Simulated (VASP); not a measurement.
Input of a VASP 6.6.1 run:

File INCAR:

```
PREC     = Accurate       # precision mode
ENCUT    = 600            # plane-wave cutoff, eV
EDIFF    = 1E-6           # SCF threshold, eV
ISMEAR   = 0              # smearing method
SIGMA    = 0.15           # smearing width, eV
LREAL    = False          # projectors in reciprocal space
LASPH    = True           # aspherical terms in the spheres
NELM     = 120            # most SCF steps
ALGO     = Normal         # electronic algorithm
ISIF     = 2              # what is computed and relaxed
LWAVE    = False          # write WAVECAR
LCHARG   = False          # write CHGCAR
GGA      = PE             # functional
NBANDS   = 40             # bands
GGA_COMPAT= False
```

File KPOINTS:

```
regular mesh
0
Gamma
  3 3 3
```

File POSCAR:

```
SrHf2O5
1.0
    6.8102662296      0.0000000000      0.0000000000
   -3.4051331148      5.8978635614      0.0000000000
    0.0000000000      0.0000000000      4.1496820361
Sr Hf O
1 2 5
Direct
    0.0000000000      0.0000000000      0.0000000000
    0.3333333333      0.6666666667      0.5000000000
    0.6666666667      0.3333333333      0.5000000000
    0.5000000000      0.0000000000      0.5000000000
    0.0000000000      0.5000000000      0.5000000000
    0.5000000000      0.5000000000      0.5000000000
    0.3333333333      0.6666666667      0.0000000000
    0.6666666667      0.3333333333      0.0000000000
```

Potentials or basis: VASP PAW PBE potentials, release 64 (Sr_sv, Hf_pv, O).

Command:

```bash
$ cat potpaw_PBE.64/Sr_sv/POTCAR potpaw_PBE.64/Hf_pv/POTCAR potpaw_PBE.64/O/POTCAR > POTCAR
$ mpirun -np 1 vasp_std > vasp.out
```

Task: Predict the pressure.

Result: -1.0 GPa.

Task: What does it give for the band gap on the k mesh?

Result: Zero (bands 30 and 31 overlap by 0.07 eV).

Stress tensor (GPa, compression positive):
```
-0.79  0.00  0.00
 0.00 -0.79  0.00
 0.00  0.00 -1.31
```

Caveat: the k points lie up to 0.50 Å⁻¹ apart; spin-orbit coupling is left out, which moves the levels of the heavy elements.

Timing: the PBE single point behind this (8 atoms in its input) took 61 s on one MPI rank of Intel Xeon 8481C. The host was shared with other jobs.
